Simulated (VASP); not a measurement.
# Al4Cr (Cm) in VASP: single point with PBE

Aim: the single point of Al4Cr with PBE.

Everything below comes from runs of VASP 6.6.1. Logs are shortened: lines on timing, memory, paths and dates and some standing lists are left out, and cuts for length are marked.

### 1 The cell of the first run

It takes space group Cm (No. 8, monoclinic). Conventional cell: a = 5.181 Å, b = 17.493 Å, c = 5.134 Å, α = 90.00°, β = 100.36°, γ = 90.00°. Cr (site symmetry 1) has 11 Al at 2.48 to 2.81 Å and 1 Cr at 3.30 Å within 3.3 Å. Within 3.3 Å of Cr (site symmetry m) lie 10 Al at 2.49 to 2.81 Å and 2 Cr at 3.30 Å. Al (site symmetry m) has 4 Cr at 2.61 to 2.81 Å and 11 Al at 2.67 to 3.53 Å within 3.6 Å. Al (site symmetry m) has 4 Cr at 2.62 to 2.80 Å and 11 Al at 2.66 to 3.53 Å within 3.6 Å. Within 3.6 Å of Al (site symmetry 1) lie 3 Cr at 2.58 to 2.74 Å and 11 Al at 2.67 to 3.59 Å. Within 3.4 Å of Al (site symmetry 1) lie 3 Cr at 2.61 to 2.75 Å and 10 Al at 2.66 to 3.29 Å. Al (site symmetry 1) has 2 Cr at 2.48 to 2.49 Å and 10 Al at 2.68 to 3.12 Å within 3.3 Å. Al (site symmetry 1) has 15 Al at 2.63 to 4.10 Å and 3 Cr at 2.65 to 4.15 Å within 4.2 Å.

### 2 Single point, PBE

File INCAR:

```
SYSTEM = Al4Cr
  PREC = Accurate
  ENCUT = 520
  EDIFF = 1E-7
  ISMEAR = -1
  SIGMA = 0.1
  LREAL = Auto
  LASPH = .TRUE.
  NELM = 80
  ALGO = Normal
  ISIF = 2
  LWAVE = .FALSE.
  LCHARG = .FALSE.
  GGA = PE
  NBANDS = 49
```

File KPOINTS:

```
Automatic mesh
0
G
  5 5 4
  0 0 0
```

File POSCAR:

```
Al4Cr
1.0
    5.1809890000      0.0000000000      0.0000000000
    2.5904950000     -8.7463230000      0.0000000000
    0.9230130000      0.0000000000     -5.0504250000
Cr Al
3 12
Direct
    0.2885500000      0.2735000000      0.1911000000
    0.5620500000      0.7265000000      0.1911000000
    0.7728000000      0.0000000000      0.8505000000
    0.2655000000      0.0000000000      0.0048000000
    0.6177000000      0.0000000000      0.3647000000
    0.8149000000      0.2366000000      0.0771000000
    0.0515000000      0.7634000000      0.0771000000
    0.4526000000      0.2454000000      0.6757000000
    0.6980000000      0.7546000000      0.6757000000
    0.0236000000      0.1530000000      0.5442000000
    0.1766000000      0.8470000000      0.5442000000
    0.8379000000      0.4672000000      0.4379000000
    0.3051000000      0.5328000000      0.4379000000
    0.9929000000      0.4924000000      0.9240000000
    0.4853000000      0.5076000000      0.9240000000
```

Potentials or basis: VASP PAW PBE potentials, release 64 (Cr_pv, Al).

Started as:

```sh
$ cat potpaw_PBE.64/Cr_pv/POTCAR potpaw_PBE.64/Al/POTCAR > POTCAR
$ mpirun -np 1 vasp_std > vasp.out
```

OUTCAR:

```text
SYSTEM = Al4Cr
   PREC = Accurate
   ENCUT = 520
   EDIFF = 1E-7
   ISMEAR = -1
   LREAL = Auto
   LASPH = .TRUE.
   NELM = 80
   ISIF = 2
   GGA = PE

 ion  position               nearest neighbor table
   1  0.289  0.273  0.191-  10 2.48   6 2.61   8 2.63  14 2.64  12 2.65   6 2.74   8 2.75   4 2.76
                            13 2.77   5 2.80  15 2.81
   2  0.562  0.727  0.191-  11 2.48   7 2.61   9 2.63  15 2.64  13 2.65   7 2.74   9 2.75   4 2.76
                            12 2.77   5 2.80  14 2.81
   3  0.773  0.000  0.850-  11 2.49  10 2.49   7 2.58   6 2.58   4 2.61   8 2.61   9 2.61   5 2.62
                             5 2.75   4 2.81
   4  0.266  0.000  0.005-   3 2.61   6 2.67   7 2.67   2 2.76   1 2.76   3 2.81   5 2.82  10 2.97
                            11 2.97   9 3.01   8 3.01  10 3.06  11 3.06
   5  0.618  0.000  0.365-   3 2.62   9 2.66   8 2.66   3 2.75   1 2.80   2 2.80   4 2.82   7 2.88
                             6 2.88  10 2.99  11 2.99  11 3.12  10 3.12
   6  0.815  0.237  0.077-   3 2.58   1 2.61   4 2.67   1 2.74  15 2.74  14 2.77  10 2.79  10 2.81
                             5 2.88  12 2.91   8 3.01   8 3.29
   7  0.051  0.763  0.077-   3 2.58   2 2.61   4 2.67   2 2.74  14 2.74  15 2.77  11 2.79  11 2.81
                             5 2.88  13 2.91   9 3.01   9 3.29
   8  0.453  0.245  0.676-   3 2.61   1 2.63   5 2.66   1 2.75  10 2.79  13 2.80  10 2.80  15 2.83
                            14 2.92   4 3.01   6 3.01  12 3.28   6 3.29
   9  0.698  0.755  0.676-   3 2.61   2 2.63   5 2.66   2 2.75  11 2.79  12 2.80  11 2.80  14 2.83
                            15 2.92   4 3.01   7 3.01  13 3.28   7 3.29
  10  0.024  0.153  0.544-   1 2.48   3 2.49  11 2.68   8 2.79   6 2.79   8 2.80  12 2.81   6 2.81
                             4 2.97   5 2.99   4 3.06   5 3.12
  11  0.177  0.847  0.544-   2 2.48   3 2.49  10 2.68   9 2.79   7 2.79   9 2.80  13 2.81   7 2.81
                             4 2.97   5 2.99   4 3.06   5 3.12
  12  0.838  0.467  0.438-  14 2.63   1 2.65  13 2.65  13 2.65   2 2.77  15 2.79  14 2.79   9 2.80
                            10 2.81   6 2.91   8 3.28
  13  0.305  0.533  0.438-  15 2.63   2 2.65  12 2.65  12 2.65   1 2.77  14 2.79  15 2.79   8 2.80
                            11 2.81   7 2.91   9 3.28
  14  0.993  0.492  0.924-  15 2.59  15 2.59  12 2.63   1 2.64   7 2.74   6 2.77  13 2.79  12 2.79
                             2 2.81   9 2.83   8 2.92
  15  0.485  0.508  0.924-  14 2.59  14 2.59  13 2.63   2 2.64   6 2.74   7 2.77  12 2.79  13 2.79
                             1 2.81   8 2.83   9 2.92

  LATTYP: Found a base centered monoclinic cell.
 ALAT       =     5.1809890000
 B/A-ratio  =     3.3763140590
 C/A-ratio  =     0.9909453400
 COS(beta)  =    -0.1797816856

  Lattice vectors:

 A1 = (  -2.5904940000,  -8.7463230000,   0.0000000000)
 A2 = (  -2.5904950000,   8.7463230000,   0.0000000000)
 A3 = (   0.9230130000,   0.0000000000,  -5.0504250000)

Analysis of symmetry for initial positions (statically):
=====================================================================
 Subroutine PRICEL returns:
 Original cell was already a primitive cell.

 Routine SETGRP: Setting up the symmetry group for a
 base centered monoclinic supercell.

 Subroutine GETGRP returns: Found  2 space group operations
 (whereof  2 operations were pure point group operations)
 out of a pool of  4 trial point group operations.

The static configuration has the point symmetry C_1h.

Analysis of symmetry for dynamics (positions and initial velocities):
=====================================================================
 Subroutine PRICEL returns:
 Original cell was already a primitive cell.

 Routine SETGRP: Setting up the symmetry group for a
 base centered monoclinic supercell.

 Subroutine GETGRP returns: Found  2 space group operations
 (whereof  2 operations were pure point group operations)
 out of a pool of  4 trial point group operations.

The dynamic configuration has the point symmetry C_1h.

 Subroutine INISYM returns: Found  2 space group operations
 (whereof  2 operations are pure point group operations),
 and found     1 'primitive' translations

----------------------------------------------------------------------------------------

                                     Primitive cell

  volume of cell :     228.8580

  direct lattice vectors                    reciprocal lattice vectors
     5.180989000  0.000000000  0.000000000     0.193013342  0.057166891  0.035275016
     2.590495000 -8.746323000  0.000000000     0.000000000 -0.114333761  0.000000000
[... 62 lines left out ...]
 ===========================================

 Found     33 irreducible k-points:

 Following reciprocal coordinates:
            Coordinates               Weight
  0.000000  0.000000  0.000000      1.000000
  0.200000 -0.000000 -0.000000      4.000000
  0.400000 -0.000000  0.000000      4.000000
  0.000000  0.200000  0.000000      2.000000
  0.400000  0.200000  0.000000      2.000000
 -0.400000  0.200000 -0.000000      4.000000
[... 16 lines left out ...]
  0.400000 -0.400000  0.250000      4.000000
 -0.400000 -0.200000  0.250000      2.000000
 [... further k-points ...]
   k-points           NKPTS =     33   k-points in BZ     NKDIM =     33   number of bands    NBANDS=     49
   number of dos      NEDOS =    301   number of ions     NIONS =     15
   total plane-waves  NPLWV = 112000
   dimension x,y,z NGX =    40 NGY =   70 NGZ =   40
   dimension x,y,z NGXF=    80 NGYF=  140 NGZF=   80
   ions per type =               3  12
   NGX,Y,Z   is equivalent  to a cutoff of  12.84, 12.76, 12.95 a.u.
   NGXF,Y,Z  is equivalent  to a cutoff of  25.67, 25.51, 25.90 a.u.
 SYSTEM =  Al4Cr
   PREC   = accura    normal or accurate (medium, high low for compatibility)
   ISTART =      0    job   : 0-new  1-cont  2-samecut
   ICHARG =      2    charge: 1-file 2-atom 10-const
   ISPIN  =      1    spin polarized calculation?
   LNONCOLLINEAR =      F non collinear calculations
   LSORBIT =      F    spin-orbit coupling
   LASPH  =      T    aspherical Exc in radial PAW
   ENCUT  =  520.0 eV  38.22 Ry    6.18 a.u.   9.63 16.96  9.55*2*pi/ulx,y,z
   NELM   =     80;   NELMIN=  2; NELMDL= -5     # of ELM steps
   EDIFF  = 0.1E-06   stopping-criterion for ELM
   LREAL  =      T    real-space projection
   EDIFFG = 0.1E-05   stopping-criterion for IOM
   NSW    =      0    number of steps for IOM
   IBRION =     -1    ionic relax: 0-MD 1-quasi-New 2-CG
   NFREE  =      0    steps in history (QN), initial steepest desc. (CG)
   ISIF   =      2    stress and relaxation
   ISYM   =      2    0-nonsym 1-usesym 2-fastsym
   POTIM  = 0.5000    time-step for ionic-motion
   TEBEG  =    0.0;   TEEND  =   0.0 temperature during run
   PSTRESS=    0.0 pullay stress
   NELECT =      72.0000    total number of electrons
   NUPDOWN=      -1.0000    fix difference up-down
   EMIN   =  10.00;   EMAX   =-10.00  energy-range for DOS
   EFERMI =   0.00;   METHOD = LEGACY
   ISMEAR =    -1;   SIGMA  =   0.10  broadening in eV -4-tet -1-fermi 0-gaus
   EFERMI_NEDOS =   21; number of points for ismear=-14 and -15
   IALGO  =     38    algorithm
   IMIX   =      4    mixing-type and parameters
     AMIX     =   0.40;   BMIX     =  1.00
     AMIX_MAG =   1.60;   BMIX_MAG =  1.00
  volume/ion in A,a.u.               =      15.26       102.96
  Fermi-wavevector in a.u.,A,eV,Ry     =   1.113432  2.104081 16.867556  1.239730
  Thomas-Fermi vector in A             =   2.250017
   LORBIT       =      0    0 simple, 1 ext, 2 COOP (PROOUT), +10 PAW based schemes
   GGA     = PE    functional components
   LHFCALC =     F    Hartree Fock is set to
   AEXX    =    0.0000 exact exchange contribution
   IVDW    =     0    specifies the selected vdW correction
   LEPSILON=     F    determine dielectric tensor
   LRPA    =     F    only Hartree local field effects (RPA)
 non-spin polarized calculation
  energy-cutoff  :      520.00
  volume of cell :      228.86
 maximum number of plane-waves:      6190
   NGX = 19   NGY = 33   NGZ = 19

 number of electron      72.0000005 magnetization

 Free energy of the ion-electron system (eV)
  ---------------------------------------------------
  ext. energy  EPLUGINS =         0.00000000
  ---------------------------------------------------
  free energy    TOTEN  =       -75.69955193 eV

  energy without entropy =      -75.49110416  energy(sigma->0) =      -75.59532805

 E-fermi :   8.1823     XC(G=0): -10.7663

 val. band max:        8.1751846589   @ k =   0.4000  -0.0000   0.5000
 cond. band min:       8.1895586373   @ k =   0.4000   0.2000   0.5000
 fundamental gap:      0.0143739784
 Fermi energy:         8.1823493506

 k-point     1 :       0.0000    0.0000    0.0000
  band No.  band energies     occupation
      1     -34.2960      2.00000
      2     -34.2950      2.00000
      3     -34.2768      2.00000
      4     -34.2520      2.00000
      5     -34.2497      2.00000
      6     -34.2221      2.00000
[... 1213 lines left out ...]
     47      11.1093      0.00000
     48      11.1559      0.00000

 [... further k-points ...]

 [bands above 48 left out]

------------------------ aborting loop because EDIFF is reached ----------------------------------------

  FORCE on cell =-STRESS in cart. coord.  units (eV):
  Direction    XX          YY          ZZ          XY          YZ          ZX
  --------------------------------------------------------------------------------------
  -------------------------------------------------------------------------------------
  Total       -2.9902905     -2.9489654     -2.6133910      0.0000002      0.0000000      0.0954636
  in kB      -20.9342715    -20.6449648    -18.2956928      0.0000012      0.0000000      0.6683168
  external PRESSURE =     -19.9583097 kB  Pullay stress =       0.0000000 kB

 VOLUME and BASIS-vectors are now :
 -----------------------------------------------------------------------------
  energy-cutoff  :      520.00
  volume of cell :      228.86
      direct lattice vectors                 reciprocal lattice vectors
     5.180989000  0.000000000  0.000000000     0.193013342  0.057166891  0.035275016
     2.590495000 -8.746323000  0.000000000     0.000000000 -0.114333761  0.000000000
     0.923013000  0.000000000 -5.050425000     0.000000000  0.000000000 -0.198003138

 POSITION                                       TOTAL-FORCE (eV/Angst)
 -----------------------------------------------------------------------------------
      2.37986     -2.39212     -0.96514        -0.042873     -0.056056     -0.060891
      4.97036     -6.35420     -0.96514        -0.042873      0.056056     -0.060891
      4.78889      0.00000     -4.29539         0.086064     -0.000000      0.077307
      1.37998      0.00000     -0.02424         0.058693     -0.000000     -0.025794
      3.53692      0.00000     -1.84189        -0.040476     -0.000000      0.090265
      4.90606     -2.06938     -0.38939        -0.061999      0.173108     -0.014354
      2.31557     -6.67694     -0.38939        -0.061999     -0.173108     -0.014354
      3.60430     -2.14635     -3.41257         0.000112      0.086967     -0.016815
      6.19480     -6.59998     -3.41257         0.000112     -0.086967     -0.016815
      1.02092     -1.33819     -2.74844         0.038442      0.030059      0.056689
      3.61142     -7.40814     -2.74844         0.038442     -0.030059      0.056689
      5.95562     -4.08628     -2.21158         0.026942     -0.065158      0.164198
      3.36512     -4.66004     -2.21158         0.026942      0.065158      0.164198
      7.27263     -4.30669     -4.66659        -0.012765     -0.128017     -0.199715
      4.68213     -4.43963     -4.66659        -0.012765      0.128017     -0.199715
 -----------------------------------------------------------------------------------
    total drift:                                0.001468     -0.000018      0.000525

  FREE ENERGIE OF THE ION-ELECTRON SYSTEM (eV)
  ---------------------------------------------------
  free  energy   TOTEN  =       -75.6995519344 eV

  energy  without entropy=      -75.4911041626  energy(sigma->0) =      -75.59532805
```

It took 12 min on 1 thread of Intel Xeon Platinum 8488C (Sapphire Rapids), shared host; peak memory 0.44 GiB.

What came out:

- Free energy: -75.6996 eV
- Pressure: -2.0 GPa
- Largest force: 0.238 eV/Å
- Band gap on the k mesh: zero (bands 36 and 37 overlap by 0.37 eV)

Forces in eV/Å, atoms in the order of the input:
```
Cr  -0.043 -0.056 -0.061
Cr  -0.043  0.056 -0.061
Cr   0.086  0.000  0.077
Al   0.059  0.000 -0.026
Al  -0.040  0.000  0.090
Al  -0.062  0.173 -0.014
Al  -0.062 -0.173 -0.014
Al   0.000  0.087 -0.017
Al   0.000 -0.087 -0.017
Al   0.038  0.030  0.057
Al   0.038 -0.030  0.057
Al   0.027 -0.065  0.164
Al   0.027  0.065  0.164
Al  -0.013 -0.128 -0.200
Al  -0.013  0.128 -0.200
```

Caveat: the run has no spin polarisation.
